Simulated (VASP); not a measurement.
A run of VASP 6.6.1 is set up as follows.

Contents of INCAR:

```
PREC     = Accurate       # precision mode
ENCUT    = 520            # plane-wave cutoff, eV
EDIFF    = 1E-7           # SCF threshold, eV
ISMEAR   = -1             # smearing method
SIGMA    = 0.1            # smearing width, eV
LREAL    = F              # projectors in reciprocal space
LASPH    = T              # aspherical terms in the spheres
NELM     = 100            # most SCF steps
ALGO     = Normal         # electronic algorithm
ISIF     = 2              # what is computed and relaxed
LWAVE    = F              # write WAVECAR
LCHARG   = T              # write CHGCAR
GGA      = PS             # functional
LELF     = T              # ELF
LVHAR    = T            
NBANDS   = 17             # bands
```

The input KPOINTS:

```
Automatic mesh
0
Gamma
  12 12 12
```

File POSCAR:

```
Ni
1.0
    0.0000000000      2.5015151266      2.5015151266
    2.5015151266      0.0000000000      2.5015151266
    2.5015151266      2.5015151266      0.0000000000
Ni
2
Direct
    0.1250000000      0.1250000000      0.1250000000
    0.8750000000      0.8750000000      0.8750000000
```

Potentials or basis: VASP PAW PBE potentials, release 64 (Ni).

The run is started by

```bash
$ cat potpaw_PBE.64/Ni/POTCAR > POTCAR
$ mpirun -np 1 vasp_std > vasp.out
```

Task: Estimate the pressure.

Result: -0.1 GPa.

Task: Predict the band gap on the k mesh.

Result: Zero (band 10 reaches 4.98 eV, above the bottom of band 11 at 4.66 eV).

Caveat: the PAW data sets were made with another functional, which shifts forces and pressure a little; the run has no spin polarisation. Spin polarisation is off, so any magnetic state and its effect on volume and gap are missing.

The PBEsol single point behind this (2 atoms in its input) took 63 s of wall time on one MPI rank of Intel Xeon 8259CL. The host was shared, so the time is rough.
